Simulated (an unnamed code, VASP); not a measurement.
Two plane-wave programs on Sn

```
Sn
1.0
     0.00000    2.37062    2.37062
     2.37062    0.00000    2.37062
     2.37062    2.37062    0.00000
Sn
1
Cartesian
  0.0000 0.0000 0.0000
```

Alike in both runs: task relaxation of cell and atoms; functional PBEsol; k mesh 16 × 16 × 16; occupations gaussian, width 0.1 eV; no spin polarisation.

```csv
,VASP,unnamed code
version,VASP 6.6.1,unnamed code
potentials or method,"VASP PAW PBE potentials, release 64 (Sn_d)","scalar-relativistic, plane waves, PAW"
plane-wave cutoff (eV),600,420
valence electrons in the cell,14,14
```

```csv
,VASP,unnamed code,unnamed code less VASP
"gap on the k mesh at the Fermi level, each at its own relaxed structure (eV)",none,none,-
relaxed volume (Å³/atom),26.51,26.49,-0.019
relaxed length of the cell vector where the two differ most in proportion (Å),3.347,3.346,-0.0008
```

VASP's potentials were made for PBE, not for PBEsol. A gap of «none» marks a metal or a gap that the smearing closes.

How long it took:

|  | VASP | unnamed code |
| --- | --- | --- |
| wall time | not given | 3.2 s |
| run on | 1 core | 1 thread |
| processor | Intel Xeon 6975P-C (Granite Rapids) | AMD EPYC 9R45 (Zen 5) |
| launch command | `mpirun -np 1 vasp_std > vasp.out` | `dft run input.yaml --threads 1 --pin off --max-ram 2560MiB --backend cpu --events-out ev --progress --plain --runs-dir out` |

Each run was timed once on a shared host, so it is rough. The unnamed code's time covers its whole relaxation, of 3 steps. The unnamed code was a development build.
